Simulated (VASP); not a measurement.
# Si4S (P6/mmm) in VASP: a series of runs

Si4S is run at these levels: PBE; tasks: relaxation of cell and atoms.

Everything below comes from runs of VASP 6.6.1. Logs are shortened: lines on timing, memory, paths and dates and some standing lists are left out, and cuts for length are marked.

### 1 The cell of the first run

It takes space group P6/mmm (No. 191, hexagonal). The conventional cell has a = 3.883 Å, b = 3.883 Å, c = 6.626 Å, α = 90.00°, β = 90.00°, γ = 120.00°. Within 2.6 Å of Si (site symmetry mmm) lie 2 S at 1.94 Å and 4 Si at 1.94 Å. Within 4.4 Å of Si (site symmetry 6/mmm) lie 2 S at 3.31 Å and 18 Si at 3.84 to 3.88 Å. Within 2.6 Å of S (site symmetry 6/mmm) lie 6 Si at 1.94 Å.

The cell was generated, and may not be a known phase.

### 2 Relaxation of cell and atoms, PBE

Input file INCAR:

```
PREC = Accurate
ENCUT = 500
EDIFF = 1E-7
ISMEAR = 0
SIGMA = 0.2
LREAL = False
LASPH = True
NELM = 120
ALGO = Normal
ISIF = 3
LWAVE = False
LCHARG = False
GGA = PE
IBRION = 2
NSW = 36
EDIFFG = -0.08
GGA_COMPAT = False
NELMIN = 4
```

Input file KPOINTS:

```
regular mesh
0
Gamma
  5 5 3
```

Input file POSCAR:

```
Si4S
1.0
    3.8831955300      0.0000000000      0.0000000000
   -1.9415977600      3.3629459800      0.0000000000
    0.0000000000      0.0000000000      6.6259291700
Si S
4 1
Direct
    0.5000000000      0.0000000000      0.5000000000
    0.0000000000      0.5000000000      0.5000000000
    0.5000000000      0.5000000000      0.5000000000
    0.0000000000      0.0000000000      0.0000000000
    0.0000000000      0.0000000000      0.5000000000
```

Potentials or basis: VASP PAW PBE potentials, release 64 (Si, S).

Started as:

```
$ cat potpaw_PBE.64/Si/POTCAR potpaw_PBE.64/S/POTCAR > POTCAR
$ mpirun -np 1 vasp_std > vasp.out
```

OUTCAR:

```text
PREC = Accurate
   ENCUT = 500
   EDIFF = 1E-7
   ISMEAR = 0
   LREAL = False
   LASPH = True
   NELM = 120
   ISIF = 3
   GGA = PE
   IBRION = 2
   NSW = 36
   EDIFFG = -0.08
   NELMIN = 4

 ion  position               nearest neighbor table
   1  0.500  0.000  0.500-   5 1.94   5 1.94   3 1.94   3 1.94   2 1.94   2 1.94
   2  0.000  0.500  0.500-   3 1.94   3 1.94   5 1.94   5 1.94   1 1.94   1 1.94
   3  0.500  0.500  0.500-   2 1.94   2 1.94   1 1.94   1 1.94   5 1.94   5 1.94
   4  0.000  0.000  0.000-
   5  0.000  0.000  0.500-   1 1.94   1 1.94   2 1.94   2 1.94   3 1.94   3 1.94

  LATTYP: Found a hexagonal cell.
 ALAT       =     3.8831955300
 C/A-ratio  =     1.7063084047

  Lattice vectors:

 A1 = (   3.8831955300,   0.0000000000,   0.0000000000)
 A2 = (  -1.9415977600,   3.3629459800,   0.0000000000)
 A3 = (   0.0000000000,   0.0000000000,   6.6259291700)

Analysis of symmetry for initial positions (statically):
=====================================================================
 Subroutine PRICEL returns:
 Original cell was already a primitive cell.

 Routine SETGRP: Setting up the symmetry group for a
 hexagonal supercell.

 Subroutine GETGRP returns: Found 24 space group operations
 (whereof 24 operations were pure point group operations)
 out of a pool of 24 trial point group operations.

The static configuration has the point symmetry D_6h.

Analysis of symmetry for dynamics (positions and initial velocities):
=====================================================================
 Subroutine PRICEL returns:
 Original cell was already a primitive cell.

 Routine SETGRP: Setting up the symmetry group for a
 hexagonal supercell.

 Subroutine GETGRP returns: Found 24 space group operations
 (whereof 24 operations were pure point group operations)
 out of a pool of 24 trial point group operations.

The dynamic configuration has the point symmetry D_6h.

 Subroutine INISYM returns: Found 24 space group operations
 (whereof 24 operations are pure point group operations),
 and found     1 'primitive' translations

----------------------------------------------------------------------------------------

                                     Primitive cell

  volume of cell :      86.5279

  direct lattice vectors                    reciprocal lattice vectors
     3.883195530  0.000000000  0.000000000     0.257519868  0.148679165  0.000000000
    -1.941597760  3.362945980  0.000000000     0.000000000  0.297358330  0.000000000
     0.000000000  0.000000000  6.625929170     0.000000000  0.000000000  0.150922229

  length of vectors
     3.883195530  3.883195530  6.625929170     0.297358330  0.297358330  0.150922229

  position of ions in fractional coordinates (direct lattice)
     0.500000000  0.000000000  0.500000000
     0.000000000  0.500000000  0.500000000
     0.500000000  0.500000000  0.500000000
     0.000000000  0.000000000  0.000000000
     0.000000000  0.000000000  0.500000000

  ion indices of the primitive-cell ions
   primitive index   ion index
                 1           1
                 2           2
                 3           3
                 4           4
                 5           5

----------------------------------------------------------------------------------------

 KPOINTS: regular mesh

Automatic generation of k-mesh.
 Grid dimensions read from file:
 generate k-points for:    5    5    3

 Generating k-lattice:

  Cartesian coordinates                     Fractional coordinates (reciprocal lattice)
     0.051503974  0.029735833  0.000000000     0.200000000  0.000000000  0.000000000
     0.000000000  0.059471666  0.000000000     0.000000000  0.200000000  0.000000000
     0.000000000  0.000000000  0.050307410     0.000000000  0.000000000  0.333333333

  Length of vectors
     0.059471666  0.059471666  0.050307410

  Shift w.r.t. Gamma in fractional coordinates (k-lattice)
     0.000000000  0.000000000  0.000000000

 Subroutine IBZKPT returns following result:
 ===========================================

 Found     10 irreducible k-points:

 Following reciprocal coordinates:
            Coordinates               Weight
  0.000000  0.000000  0.000000      1.000000
  0.200000  0.000000  0.000000      6.000000
  0.400000  0.000000  0.000000      6.000000
  0.200000  0.200000  0.000000      6.000000
  0.400000  0.200000  0.000000      6.000000
  0.000000  0.000000  0.333333      2.000000
  0.200000  0.000000  0.333333     12.000000
  0.400000  0.000000  0.333333     12.000000
  0.200000  0.200000  0.333333     12.000000
  0.400000  0.200000  0.333333     12.000000
   k-points           NKPTS =     10   k-points in BZ     NKDIM =     10   number of bands    NBANDS=     15
   number of dos      NEDOS =    301   number of ions     NIONS =      5
   total plane-waves  NPLWV =  37632
   dimension x,y,z NGX =    28 NGY =   28 NGZ =   48
   dimension x,y,z NGXF=    56 NGYF=   56 NGZF=   96
   ions per type =               4   1
   NGX,Y,Z   is equivalent  to a cutoff of  11.99, 11.99, 12.04 a.u.
   NGXF,Y,Z  is equivalent  to a cutoff of  23.97, 23.97, 24.09 a.u.
 SYSTEM =  unknown system
   PREC   = accura    normal or accurate (medium, high low for compatibility)
   ISTART =      0    job   : 0-new  1-cont  2-samecut
   ICHARG =      2    charge: 1-file 2-atom 10-const
   ISPIN  =      1    spin polarized calculation?
   LNONCOLLINEAR =      F non collinear calculations
   LSORBIT =      F    spin-orbit coupling
   LASPH  =      T    aspherical Exc in radial PAW
   ENCUT  =  500.0 eV  36.75 Ry    6.06 a.u.   7.08  7.08 12.08*2*pi/ulx,y,z
   NELM   =    120;   NELMIN=  4; NELMDL= -5     # of ELM steps
   EDIFF  = 0.1E-06   stopping-criterion for ELM
   LREAL  =      F    real-space projection
   EDIFFG = -.8E-01   stopping-criterion for IOM
   NSW    =     36    number of steps for IOM
   IBRION =      2    ionic relax: 0-MD 1-quasi-New 2-CG
   NFREE  =      1    steps in history (QN), initial steepest desc. (CG)
   ISIF   =      3    stress and relaxation
   ISYM   =      2    0-nonsym 1-usesym 2-fastsym
   POTIM  = 0.5000    time-step for ionic-motion
   TEBEG  =    0.0;   TEEND  =   0.0 temperature during run
   PSTRESS=    0.0 pullay stress
   NELECT =      22.0000    total number of electrons
   NUPDOWN=      -1.0000    fix difference up-down
   EMIN   =  10.00;   EMAX   =-10.00  energy-range for DOS
   EFERMI =   0.00;   METHOD = LEGACY
   ISMEAR =     0;   SIGMA  =   0.20  broadening in eV -4-tet -1-fermi 0-gaus
   EFERMI_NEDOS =   21; number of points for ismear=-14 and -15
   IALGO  =     38    algorithm
   IMIX   =      4    mixing-type and parameters
     AMIX     =   0.40;   BMIX     =  1.00
     AMIX_MAG =   1.60;   BMIX_MAG =  1.00
  volume/ion in A,a.u.               =      17.31       116.78
  Fermi-wavevector in a.u.,A,eV,Ry     =   1.037123  1.959879 14.634764  1.075625
  Thomas-Fermi vector in A             =   2.171546
   LORBIT       =      0    0 simple, 1 ext, 2 COOP (PROOUT), +10 PAW based schemes
   GGA     = PE    functional components
   LHFCALC =     F    Hartree Fock is set to
   AEXX    =    0.0000 exact exchange contribution
   IVDW    =     0    specifies the selected vdW correction
   LEPSILON=     F    determine dielectric tensor
   LRPA    =     F    only Hartree local field effects (RPA)
 conjugate gradient relaxation of ions
 non-spin polarized calculation
 Gauss-broadening in eV      SIGMA  =   0.20
  energy-cutoff  :      500.00
  volume of cell :       86.53
 maximum number of plane-waves:      2213
   NGX = 15   NGY = 15   NGZ = 25

--------------------------------------- Ionic step        1  -------------------------------------------

 number of electron      21.9999997 magnetization

 Free energy of the ion-electron system (eV)
  ---------------------------------------------------
  ext. energy  EPLUGINS =         0.00000000
  ---------------------------------------------------
  free energy    TOTEN  =        -5.06190495 eV

  energy without entropy =       -4.99978567  energy(sigma->0) =       -5.03084531

------------------------ aborting loop because EDIFF is reached ----------------------------------------

  FORCE on cell =-STRESS in cart. coord.  units (eV):
  Direction    XX          YY          ZZ          XY          YZ          ZX
  --------------------------------------------------------------------------------------
  -------------------------------------------------------------------------------------
  Total       66.2518515     66.2518517     -1.6507982      0.0000001     -0.0000000      0.0000000
  in kB     1226.7403860   1226.7403883    -30.5667060      0.0000018     -0.0000000      0.0000000
  external PRESSURE =     807.6380228 kB  Pullay stress =       0.0000000 kB
[... 98 lines left out ...]
  FREE ENERGIE OF THE ION-ELECTRON SYSTEM (eV)
  ---------------------------------------------------
  free  energy   TOTEN  =       -18.5554603351 eV

  energy  without entropy=      -18.4313052501  energy(sigma->0) =      -18.49338279

 E-fermi :   4.4860     XC(G=0):  -8.8387

 val. band max:        4.4824411235   @ k =   0.4000   0.0000   0.0000
 cond. band min:       4.5238043005   @ k =   0.4000   0.2000   0.0000
 fundamental gap:      0.0413631770
 Fermi energy:         4.4860051280

 k-point     1 :       0.0000    0.0000    0.0000
  band No.  band energies     occupation
      1     -10.6833      2.00000
      2      -4.4955      2.00000
      3      -2.3002      2.00000
      4      -2.3002      2.00000
      5      -1.7244      2.00000
      6      -1.5596      2.00000
      7      -0.4521      2.00000
      8      -0.3806      2.00000
      9      -0.3806      2.00000
     10       3.6181      2.00000
     11       5.6665      0.00000
     12       5.6665      0.00000
     13       6.9793      0.00000
     14       6.9793      0.00000
     15       8.4056      0.00000
[... 145 lines left out ...]
 k-point    10 :       0.4000    0.2000    0.3333
  band No.  band energies     occupation
      1     -10.2353      2.00000
      2      -5.6788      2.00000
      3      -4.6997      2.00000
      4      -3.5758      2.00000
      5      -1.2396      2.00000
      6       1.1212      2.00000
      7       1.2080      2.00000
      8       1.7400      2.00000
      9       2.2269      2.00000
     10       2.6225      2.00000
     11       4.8453      0.01106
     12       5.1335      0.00000
     13       5.6153      0.00000
     14       6.5153      0.00000
     15       7.1677      0.00000

[... ionic steps 4 to 11 ...]

--------------------------------------- Ionic step       12  -------------------------------------------

 number of electron      21.9999991 magnetization

------------------------ aborting loop because EDIFF is reached ----------------------------------------

  FORCE on cell =-STRESS in cart. coord.  units (eV):
  Direction    XX          YY          ZZ          XY          YZ          ZX
  --------------------------------------------------------------------------------------
  -------------------------------------------------------------------------------------
  Total       -1.3750499     -1.3750499     -0.1958004     -0.0000000      0.0000000      0.0000000
  in kB      -19.4897411    -19.4897412     -2.7752439     -0.0000000      0.0000000      0.0000000
  external PRESSURE =     -13.9182421 kB  Pullay stress =       0.0000000 kB
[... 63 lines left out ...]
  energy  without entropy=      -20.5069114227  energy(sigma->0) =      -20.52830427

--------------------------------------- Ionic step       14  -------------------------------------------

 number of electron      21.9999988 magnetization

 Free energy of the ion-electron system (eV)
  ---------------------------------------------------
  ext. energy  EPLUGINS =         0.00000000
  ---------------------------------------------------
  free energy    TOTEN  =       -20.55595285 eV

  energy without entropy =      -20.51820596  energy(sigma->0) =      -20.53707940

 E-fermi :   5.1529     XC(G=0):  -9.1572

 val. band max:        5.0069874770   @ k =   0.0000   0.0000   0.3333
 cond. band min:       5.1995127201   @ k =   0.2000   0.0000   0.3333
 fundamental gap:      0.1925252430
 Fermi energy:         5.1528782187

 k-point     1 :       0.0000    0.0000    0.0000
  band No.  band energies     occupation
      1     -10.4113      2.00000
      2      -3.9474      2.00000
      3      -1.9306      2.00000
      4      -1.9306      2.00000
      5      -1.4978      2.00000
      6      -0.5402      2.00000
      7       0.0808      2.00000
      8       0.2780      2.00000
      9       0.2780      2.00000
     10       4.2939      2.00000
     11       6.6217      0.00000
     12       6.6217      0.00000
     13       7.8358      0.00000
     14       7.8358      0.00000
     15       9.2298      0.00000
[... 192 lines left out ...]
  FREE ENERGIE OF THE ION-ELECTRON SYSTEM (eV)
  ---------------------------------------------------
  free  energy   TOTEN  =       -20.5559528464 eV

  energy  without entropy=      -20.5182059592  energy(sigma->0) =      -20.53707940

 reached required accuracy - stopping structural energy minimisation
```

Run time: 2.5 min. Hardware: 1 thread of Intel Xeon 8481C, shared host; peak memory 0.18 GiB.

What came out:

```yaml
Free_energy: -20.5560 eV
Relaxed_volume: 21.93 Å³/atom
Relaxed_cell: a = 5.162 Å, b = 5.162 Å, c = 4.752 Å, α = 90.00°, β = 90.00°, γ = 120.00°
Space_group_after_relaxing_to_0.1_Å: P6/mmm (No. 191)
Energy_gained_by_relaxing: 3098.8 meV/atom
Ionic_steps: 14
Pressure_after_relaxing: 0.1 GPa
Band_gap_on_the_k_mesh: zero (bands 11 and 12 overlap by 1.77 eV)
```

The path:
```csv
step,energy change (eV),largest force (eV/Å),pressure (GPa),volume (Å³)
1,0.0000,0.0000,80.76,86.53
2,-10.4882,0.0000,-7.81,228.80
3,-13.4936,0.0000,-1.30,147.48
4,-13.5017,0.0000,-3.57,156.28
5,-13.5212,0.0000,-2.57,152.14
6,-14.0173,0.0000,-3.17,143.42
7,-14.8426,0.0000,-3.66,129.86
8,-14.8941,0.0000,3.98,102.06
9,-15.3749,0.0000,-2.76,118.59
10,-15.4391,0.0000,-0.30,110.02
11,-15.4722,0.0000,-1.63,113.82
12,-15.4753,0.0000,-1.39,113.04
13,-15.4878,0.0000,0.96,107.78
14,-15.4940,0.0000,0.05,109.63
```

Final structure:
```yaml
crystal:
  lattice:
    - [5.16163, 0.00000, 0.00000]
    - [-2.58081, 4.47010, 0.00000]
    - [0.00000, 0.00000, 4.75154]
  atoms:
    - { symbol: Si, position: [0.50000, 0.00000, 0.50000] }
    - { symbol: Si, position: [0.00000, 0.50000, 0.50000] }
    - { symbol: Si, position: [0.50000, 0.50000, 0.50000] }
    - { symbol: Si, position: [0.00000, 0.00000, 0.00000] }
    - { symbol: S, position: [0.00000, 0.00000, 0.50000] }
```

Levels at points of the mesh, in eV from the Fermi level:
| k point | band 8 | band 9 | band 10 | band 11 | band 12 | band 13 |
| --- | --- | --- | --- | --- | --- | --- |
| (0.00, 0.00, 0.00) | -4.87 | -4.87 | -0.86 | 1.47 | 1.47 | 2.68 |

Caveat: the k points lie up to 0.44 Å⁻¹ apart in the final cell, too coarse for converged energies and pressures of a metal; the volume moved by over 15 % at a fixed basis, so the end points are rough.

(Part 1 of 2 ends here.)

The gap in the log of VASP goes by the Fermi energy; the results here count the filled bands.